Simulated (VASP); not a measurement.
Runs of VASP 6.6.1 on Hg. The structure is that of space group Fd-3m (No. 227), or close to it. The cells are those of the table. 

| task | cell | cutoff (eV) | gap on the mesh (eV) | pressure (GPa) |
| --- | --- | --- | --- | --- |
| relaxation of cell and atoms | relaxed to 130 GPa from a = 3.672 Å, angles 60.0°, 2 atoms | 600 | none | 130.0 |
| relaxation of cell and atoms | relaxed to 130 GPa from a = 3.475 Å, angles 60.0°, 2 atoms | 600 | none | 130.0 |
| single point | a = 3.672 Å, angles 60.0°, 2 atoms | 520 | none | (a) |
| single point | a = 3.673 Å, angles 60.0°, 2 atoms | 520 | none | 139.6 |

Alike in all rows: level LDA; potentials or basis VASP PAW LDA potentials, release 64 (Hg); no spin polarisation; k mesh 13 × 13 × 13; smearing fermi-dirac 0.08 eV.

Problem. Fill in the values left out.

Solution. (a) 139.9.

Caveats: spin-orbit coupling is left out, which moves the levels of the heavy elements; the cell is relaxed towards a set pressure, so the run minimises the enthalpy, not the energy (at least some runs); the cell stands under pressure (at least some runs).

A k mesh can miss the band edges, and the runs leave out spin-orbit coupling on Hg.

A gap of «none» marks levels without a gap at the run's occupations.

Wall times with 2 atoms in the input: LDA single point (2 runs), 48 to 76 s each; LDA cell relaxation (2 runs), 2.5 to 3.1 min each. They ran on one MPI rank of various AMD EPYC and Intel Xeon processors. Launch command: `mpirun -np 1 vasp_std > vasp.out`. This isn't a like-for-like benchmark. The hosts were shared with other jobs.
